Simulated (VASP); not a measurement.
# Ga2SnO2 (I4/mmm) in VASP: notebook, part 2 of 2

VASP 6.6.1. The steps go on from the part before.

### Step 3. Relaxation of cell and atoms, PBE

This run uses another cell than the first one, of 16.02 Å³/atom.

Input file INCAR:

```
  ALGO = Normal
  EDIFF = 1E-7
  EDIFFG = -0.08
  ENCUT = 600
  GGA = PE
  IBRION = 2
  ISIF = 3
  ISMEAR = 0
  LASPH = T
  LCHARG = F
  LREAL = F
  LWAVE = F
  NELM = 100
  NSW = 36
  PREC = Accurate
  SIGMA = 0.15
```

Input file KPOINTS:

```
k-points
0
Gamma
  5 5 5
```

Input file POSCAR:

```
Ga2SnO2
1.0
   -1.8500000000      1.8500000000      5.8500000000
    1.8500000000     -1.8500000000      5.8500000000
    1.8500000000      1.8500000000     -5.8500000000
Ga Sn O
2 1 2
Direct
    0.3400000000      0.3400000000      0.0000000000
    0.6600000000      0.6600000000      0.0000000000
    0.0000000000      0.0000000000      0.0000000000
    0.7500000000      0.2500000000      0.5000000000
    0.2500000000      0.7500000000      0.5000000000
```

Potentials or basis: VASP PAW PBE potentials, release 64 (Ga_d, Sn_d, O).

Started as:

```
> cat potpaw_PBE.64/Ga_d/POTCAR potpaw_PBE.64/Sn_d/POTCAR potpaw_PBE.64/O/POTCAR > POTCAR
> mpirun -np 1 vasp_std > vasp.out
```

OUTCAR:

```text
EDIFF = 1E-7
   EDIFFG = -0.08
   ENCUT = 600
   GGA = PE
   IBRION = 2
   ISIF = 3
   ISMEAR = 0
   LASPH = T
   LREAL = F
   NELM = 100
   NSW = 36
   PREC = Accurate

 ion  position               nearest neighbor table
   1  0.340  0.340  0.000-   4 2.13   5 2.13   5 2.13   4 2.13   3 3.22   3 3.22   3 3.22   3 3.22

   2  0.660  0.660  0.000-   5 2.13   4 2.13   4 2.13   5 2.13   3 3.22   3 3.22   3 3.22   3 3.22

   3  0.000  0.000  0.000-   2 3.22   2 3.22   2 3.22   1 3.22   2 3.22   1 3.22   1 3.22   1 3.22

   4  0.750  0.250  0.500-   1 2.13   2 2.13   1 2.13   2 2.13
   5  0.250  0.750  0.500-   1 2.13   2 2.13   1 2.13   2 2.13

  LATTYP: Found a body centered tetragonal cell.
 ALAT       =     3.7000000000
 C/A-ratio  =     3.1621621622

  Lattice vectors:

 A1 = (  -1.8500000000,   1.8500000000,   5.8500000000)
 A2 = (   1.8500000000,  -1.8500000000,   5.8500000000)
 A3 = (   1.8500000000,   1.8500000000,  -5.8500000000)

Analysis of symmetry for initial positions (statically):
=====================================================================
 Subroutine PRICEL returns:
 Original cell was already a primitive cell.

 Routine SETGRP: Setting up the symmetry group for a
 body centered tetragonal supercell.

 Subroutine GETGRP returns: Found 16 space group operations
 (whereof 16 operations were pure point group operations)
 out of a pool of 16 trial point group operations.

[... 154 lines left out ...]

 number of electron      52.0000004 magnetization

 Free energy of the ion-electron system (eV)
  ---------------------------------------------------
  ext. energy  EPLUGINS =         0.00000000
  ---------------------------------------------------
  free energy    TOTEN  =       -23.33453163 eV

  energy without entropy =      -23.30797943  energy(sigma->0) =      -23.32125553

------------------------ aborting loop because EDIFF is reached ----------------------------------------

  FORCE on cell =-STRESS in cart. coord.  units (eV):
  Direction    XX          YY          ZZ          XY          YZ          ZX
  --------------------------------------------------------------------------------------
  -------------------------------------------------------------------------------------
  Total       -2.8317421     -2.8317421     -1.2255641      0.0000000     -0.0000000      0.0000000
  in kB      -56.6506583    -56.6506583    -24.5181272      0.0000000     -0.0000000      0.0000000
  external PRESSURE =     -45.9398146 kB  Pullay stress =       0.0000000 kB
[... 260 lines left out ...]
--------------------------------------- Ionic step        8  -------------------------------------------

 number of electron      51.9999997 magnetization

 Free energy of the ion-electron system (eV)
  ---------------------------------------------------
  ext. energy  EPLUGINS =         0.00000000
  ---------------------------------------------------
  free energy    TOTEN  =       -23.81393472 eV

  energy without entropy =      -23.78319327  energy(sigma->0) =      -23.79856400

 E-fermi :   5.3474     XC(G=0): -10.4524

 val. band max:        5.3405661225   @ k =  -0.4000   0.4000   0.0000
 cond. band min:       5.3581922962   @ k =  -0.2000   0.2000   0.2000
 fundamental gap:      0.0176261737
 Fermi energy:         5.3474039912

 k-point     1 :       0.0000    0.0000    0.0000
  band No.  band energies     occupation
      1     -16.2036      2.00000
      2     -16.2002      2.00000
      3     -16.1548      2.00000
      4     -16.1548      2.00000
      5     -16.1141      2.00000
      6     -14.8570      2.00000
[... 633 lines left out ...]
  FREE ENERGIE OF THE ION-ELECTRON SYSTEM (eV)
  ---------------------------------------------------
  free  energy   TOTEN  =       -23.8139347201 eV

  energy  without entropy=      -23.7831932707  energy(sigma->0) =      -23.79856400

 reached required accuracy - stopping structural energy minimisation
```

OSZICAR:

```text
N       E                     dE             d eps       ncg     rms          rms(c)
[... 94 lines left out ...]
DAV:   2    -0.238232461914E+02    0.23756E-01   -0.96550E-02  1284   0.412E+00    0.605E-01
DAV:   3    -0.238145063232E+02    0.87399E-02   -0.21364E-02  1773   0.172E+00    0.153E-01
DAV:   4    -0.238139747454E+02    0.53158E-03   -0.37873E-03  1538   0.490E-01    0.498E-02
DAV:   5    -0.238139401582E+02    0.34587E-04   -0.51787E-04  1316   0.214E-01    0.198E-02
DAV:   6    -0.238139350007E+02    0.51575E-05   -0.63760E-05  1551   0.703E-02    0.979E-03
DAV:   7    -0.238139346695E+02    0.33114E-06   -0.11088E-05  1587   0.275E-02    0.403E-03
DAV:   8    -0.238139346887E+02   -0.19134E-07   -0.16791E-06  1306   0.101E-02    0.700E-04
DAV:   9    -0.238139347201E+02   -0.31428E-07   -0.17204E-07   843   0.352E-03
   8 F= -.23813935E+02 E0= -.23798564E+02  d E =-.563741E-02
```

CONTCAR:

```text
Ga2SnO2
   1.00000000000000
    -1.7934070274963434    1.7934070274963434    6.5537983263163424
     1.7934070274963434   -1.7934070274963434    6.5537983263163424
     1.7934070274963434    1.7934070274963434   -6.5537983263163424
  Ga              Sn              O
     2     1     2
Direct
     0.3220716272834652    0.3220716272834652    0.0000000000000000
     0.6779283727165346    0.6779283727165346    0.0000000000000000
     1.0000000000000000    1.0000000000000000    0.0000000000000000
     0.7500000000000000    0.2500000000000000    0.5000000000000000
     0.2500000000000000    0.7500000000000000    0.5000000000000000

  0.00000000E+00  0.00000000E+00  0.00000000E+00
  0.00000000E+00  0.00000000E+00  0.00000000E+00
  0.00000000E+00  0.00000000E+00  0.00000000E+00
  0.00000000E+00  0.00000000E+00  0.00000000E+00
  0.00000000E+00  0.00000000E+00  0.00000000E+00
```

Run time: 36 min. Hardware: 1 thread of Intel Xeon 8259CL, shared host; peak memory 0.47 GiB.

What came out:

| Quantity | Value |
| --- | --- |
| Free energy | -23.8139 eV |
| Relaxed volume | 16.86 Å³/atom |
| Relaxed cell | a = 7.027 Å, b = 7.027 Å, c = 7.027 Å, α = 150.43°, β = 150.43°, γ = 42.31° |
| Space group after relaxing (to 0.1 Å) | I4/mmm (No. 139) |
| Energy gained by relaxing | 95.9 meV/atom |
| Ionic steps | 8 |
| Pressure after relaxing | -0.1 GPa |
| Largest force after relaxing | 0.056 eV/Å |
| Band gap on the k mesh | zero (bands 26 and 27 overlap by 1.88 eV) |

Forces in eV/Å, atoms in the order of the input:
```
Ga   0.000  0.000  0.056
Ga   0.000  0.000 -0.056
Sn   0.000  0.000  0.000
O    0.000  0.000  0.000
O    0.000  0.000  0.000
```

The path:
```
step  energy change (eV)  largest force (eV/Å)  pressure (GPa)  volume (Å³)
   1              0.0000                1.7975           -4.59        80.09
   2             -0.2303                0.2552            4.24        74.87
   3             -0.2329                0.4201            3.21        75.33
   4             -0.3484                0.1034            2.80        77.17
   5             -0.4285                0.8202            3.23        81.45
   6             -0.4444                0.3028           -3.13        87.88
   7             -0.4738                0.1842           -0.53        84.94
   8             -0.4794                0.0556           -0.12        84.32
```

Final structure:
```
Ga Sn O
1.0
    -1.79341    1.79341    6.55380
     1.79341   -1.79341    6.55380
     1.79341    1.79341   -6.55380
Ga Sn O
2 1 2
Cartesian
  0.0000 0.0000 4.2216
  0.0000 0.0000 8.8860
  0.0000 0.0000 13.1076
  0.0000 1.7934 3.2769
  1.7934 0.0000 3.2769
```

Caveat: spin-orbit coupling is left out, which moves the levels of the heavy elements; the relaxation stopped at a loose force limit of 0.08 eV/Å, so its end isn't a converged minimum.

### Step 4. Single point, PBE

This run uses another cell than the first one, of 17.82 Å³/atom.

Input file INCAR:

```
PREC = Accurate ; ENCUT = 600
EDIFF = 1E-6 ; ISMEAR = 0
SIGMA = 0.15 ; LREAL = F
LASPH = T ; NELM = 120
ALGO = Normal ; ISIF = 2
LWAVE = F ; LCHARG = T
GGA = PE ; LELF = T
LVHAR = T ; NBANDS = 34
GGA_COMPAT = F
```

Input file KPOINTS:

```
regular mesh
0
Gamma
  4 4 4
```

Input file POSCAR:

```
Ga2SnO2
1.0
   -2.1312069821      2.1312069821      4.9054619514
    2.1312069821     -2.1312069821      4.9054619514
    2.1312069821      2.1312069821     -4.9054619514
Ga Sn O
2 1 2
Direct
    0.2500000000      0.7500000000      0.5000000000
    0.7500000000      0.2500000000      0.5000000000
    0.0000000000      0.0000000000      0.0000000000
    0.7296185497      0.7296185497      0.0000000000
    0.2703814503      0.2703814503      0.0000000000
```

Started as:

```
> cat potpaw_PBE.64/Ga_d/POTCAR potpaw_PBE.64/Sn_d/POTCAR potpaw_PBE.64/O/POTCAR > POTCAR
> mpirun -np 1 vasp_std > vasp.out
```

It took 2.7 min on 1 thread of Intel Xeon (Emerald Rapids), shared host; peak memory 0.34 GiB.

It converged, with:

* Free energy: -22.0939 eV
* Pressure: 0.1 GPa
* Largest force: 0.042 eV/Å
* Band gap on the k mesh: zero (bands 26 and 27 overlap by 0.97 eV)

Forces on the atoms (eV/Å):
```
Ga   0.000  0.000  0.000
Ga   0.000  0.000  0.000
Sn   0.000  0.000  0.000
O    0.000  0.000  0.042
O    0.000  0.000 -0.042
```

Stress tensor (GPa, compression positive):
```
 0.34  0.00  0.00
 0.00  0.34  0.00
 0.00  0.00 -0.44
```

Levels at points of the mesh, in eV from the Fermi level:
| k point | band 22 | band 23 | band 24 | band 25 | band 26 | band 27 | band 28 | band 29 | band 30 | band 31 |
| --- | --- | --- | --- | --- | --- | --- | --- | --- | --- | --- |
| (0.00, 0.00, 0.00) | -4.58 | -4.58 | -3.67 | -2.35 | -2.04 | 1.31 | 1.31 | 1.32 | 2.39 | 6.86 |
| (0.50, 0.00, 0.00) | -5.84 | -5.09 | -3.20 | -1.67 | 0.40 | 0.70 | 1.95 | 2.73 | 2.76 | 5.90 |
| (0.50, 0.50, 0.00) | -3.65 | -3.59 | -3.09 | -2.20 | -0.68 | 1.34 | 1.44 | 2.07 | 2.95 | 4.03 |
| (0.50, 0.50, 0.50) | -4.57 | -4.57 | -3.22 | -2.93 | -2.57 | 1.86 | 1.86 | 3.73 | 4.06 | 4.17 |

Caveat: the k points lie up to 0.40 Å⁻¹ apart, too coarse for converged energies and pressures of a metal; spin-orbit coupling is left out, which moves the levels of the heavy elements.

### Step 5. Single point, PBE

This run uses another cell than the first one, of 14.62 Å³/atom.

Input file INCAR:

```
ALGO = Normal
EDIFF = 1E-6
ENCUT = 600
GGA = PE
GGA_COMPAT = F
ISIF = 2
ISMEAR = 0
LASPH = T
LCHARG = F
LREAL = F
LWAVE = F
NBANDS = 34
NELM = 120
PREC = Accurate
SIGMA = 0.15
```

Input file KPOINTS:

```
k-points
0
Gamma
  5 5 5
```

Input file POSCAR:

```
Ga2SnO2
1.0
   -1.5403340127      1.5403340127      7.7028597949
    1.5403340127     -1.5403340127      7.7028597949
    1.5403340127      1.5403340127     -7.7028597949
Ga Sn O
2 1 2
Direct
    0.6706565899      0.6706565899      0.0000000000
    0.3293434101      0.3293434101      0.0000000000
    0.0000000000      0.0000000000      0.0000000000
    0.8027338676      0.8027338676      0.0000000000
    0.1972661324      0.1972661324      0.0000000000
```

Potentials or basis: VASP PAW PBE potentials, release 64 (Ga_d, Sn_d, O).

Started as:

```
> cat potpaw_PBE.64/Ga_d/POTCAR potpaw_PBE.64/Sn_d/POTCAR potpaw_PBE.64/O/POTCAR > POTCAR
> mpirun -np 1 vasp_std > vasp.out
```

OUTCAR:

```text
EDIFF = 1E-6
   ENCUT = 600
   GGA = PE
   ISIF = 2
   ISMEAR = 0
   LASPH = T
   LREAL = F
   NELM = 120
   PREC = Accurate

 ion  position               nearest neighbor table
   1  0.671  0.671  0.000-   4 2.03   5 2.22   5 2.22   5 2.22   5 2.22
   2  0.329  0.329  0.000-   5 2.03   4 2.22   4 2.22   4 2.22   4 2.22
   3  0.000  0.000  0.000-
   4  0.803  0.803  0.000-   1 2.03   2 2.22   2 2.22   2 2.22   2 2.22
   5  0.197  0.197  0.000-   2 2.03   1 2.22   1 2.22   1 2.22   1 2.22

  LATTYP: Found a body centered tetragonal cell.
 ALAT       =     3.0806680254
 C/A-ratio  =     5.0007723853

  Lattice vectors:

 A1 = (  -1.5403340127,   1.5403340127,   7.7028597949)
 A2 = (   1.5403340127,  -1.5403340127,   7.7028597949)
 A3 = (   1.5403340127,   1.5403340127,  -7.7028597949)

Analysis of symmetry for initial positions (statically):
=====================================================================
 Subroutine PRICEL returns:
 Original cell was already a primitive cell.

[... 167 lines left out ...]

 E-fermi :   7.0774     XC(G=0): -11.3130

 val. band max:        7.0344886901   @ k =  -0.2000   0.2000   0.0000
 cond. band min:       7.0781273803   @ k =  -0.4000   0.4000   0.4000
 fundamental gap:      0.0436386902
 Fermi energy:         7.0773990357

 k-point     1 :       0.0000    0.0000    0.0000
  band No.  band energies     occupation
      1     -14.8229      2.00000
      2     -14.7291      2.00000
      3     -14.5511      2.00000
      4     -14.5511      2.00000
      5     -14.4541      2.00000
      6     -13.3131      2.00000
[... 655 lines left out ...]
     33      16.5617      0.00000
     34      16.7001      0.00000

------------------------ aborting loop because EDIFF is reached ----------------------------------------

  FORCE on cell =-STRESS in cart. coord.  units (eV):
  Direction    XX          YY          ZZ          XY          YZ          ZX
  --------------------------------------------------------------------------------------
  -------------------------------------------------------------------------------------
  Total        0.1095090      0.1095090      0.1773114      0.0000000      0.0000000      0.0000000
  in kB        2.4000402      2.4000402      3.8860234      0.0000000      0.0000000      0.0000000
  external PRESSURE =       2.8953680 kB  Pullay stress =       0.0000000 kB

 VOLUME and BASIS-vectors are now :
 -----------------------------------------------------------------------------
  energy-cutoff  :      600.00
  volume of cell :       73.10
      direct lattice vectors                 reciprocal lattice vectors
    -1.540334013  1.540334013  7.702859795     0.000000000  0.324604921  0.064910957
     1.540334013 -1.540334013  7.702859795     0.324604921  0.000000000  0.064910957
     1.540334013  1.540334013 -7.702859795     0.324604921  0.324604921  0.000000000

 POSITION                                       TOTAL-FORCE (eV/Angst)
 -----------------------------------------------------------------------------------
      0.00000      0.00000     10.33195        -0.000000     -0.000000     -0.075444
      0.00000      0.00000      5.07377         0.000000      0.000000      0.075444
      0.00000      0.00000      0.00000         0.000000      0.000000     -0.000000
      0.00000      0.00000     12.36669         0.000000      0.000000      0.025070
      0.00000      0.00000      3.03903        -0.000000     -0.000000     -0.025070
 -----------------------------------------------------------------------------------
    total drift:                               -0.000000     -0.000000      0.000000

  FREE ENERGIE OF THE ION-ELECTRON SYSTEM (eV)
  ---------------------------------------------------
  free  energy   TOTEN  =       -23.6684502139 eV

  energy  without entropy=      -23.6553543677  energy(sigma->0) =      -23.66190229
```

stdout:

```text
POSCAR found type information on POSCAR GaSnO
 POSCAR found :  3 types and       5 ions
 scaLAPACK will be used
 LDA part: xc-table for (Slater+PW92), standard interpolation
 POSCAR, INCAR and KPOINTS ok, starting setup
 FFT: planning ... GRIDC
 FFT: planning ... GRID_SOFT
 FFT: planning ... GRID
 WAVECAR not read
 entering main loop
```

Wall time 4.5 min (1 thread of Intel Xeon 8481C, shared host); peak memory 0.56 GiB.

What came out:

```
Free energy            : -23.6685 eV
Pressure               : 0.3 GPa
Largest force          : 0.075 eV/Å
Band gap on the k mesh : zero (bands 26 and 27 overlap by 1.17 eV)
```

Forces on the atoms (eV/Å):
```
Ga   0.000  0.000 -0.075
Ga   0.000  0.000  0.075
Sn   0.000  0.000  0.000
O    0.000  0.000  0.025
O    0.000  0.000 -0.025
```

Stress tensor (GPa, compression positive):
```
0.24 0.00 0.00
0.00 0.24 0.00
0.00 0.00 0.39
```

Caveat: the k points lie up to 0.42 Å⁻¹ apart, too coarse for converged energies and pressures of a metal; spin-orbit coupling is left out, which moves the levels of the heavy elements.

### Step 6. The runs side by side

```csv
task,cell,k mesh,cutoff (eV),gap on the mesh (eV),pressure (GPa),largest force (eV/Å)
single point,"a = 6.922 Å, angles 149.9, 149.9, 43.1°, 5 atoms, atomic positions A",5 × 5 × 5,520,none,0.2,0.05
relaxation of cell and atoms,"relaxed from a = 6.408 Å, angles 146.4, 146.4, 48.2°, 5 atoms, atomic positions B",5 × 5 × 5,600,none,-0.1,0.06
single point,"a = 5.757 Å, angles 136.5, 136.5, 63.1°, 5 atoms, atomic positions C",4 × 4 × 4,600,none,0.1,0.04
single point,"a = 8.005 Å, angles 157.8, 157.8, 31.6°, 5 atoms, atomic positions D",5 × 5 × 5,600,none,0.3,0.08
```

Alike in all rows: level PBE; potentials or basis VASP PAW PBE potentials, release 64 (Ga_d, Sn_d, O); no spin polarisation; smearing gaussian 0.15 eV.

Caveats: some runs use coarse meshes; spin-orbit coupling is left out, which moves the levels of the heavy elements; the relaxation stopped at a loose force limit of 0.08 eV/Å, so its end isn't a converged minimum (at least some runs).

Total energies depend on the potentials used, so only differences within one code and one set of settings carry meaning.

The gap in the log of VASP goes by the Fermi energy; the results here count the filled bands.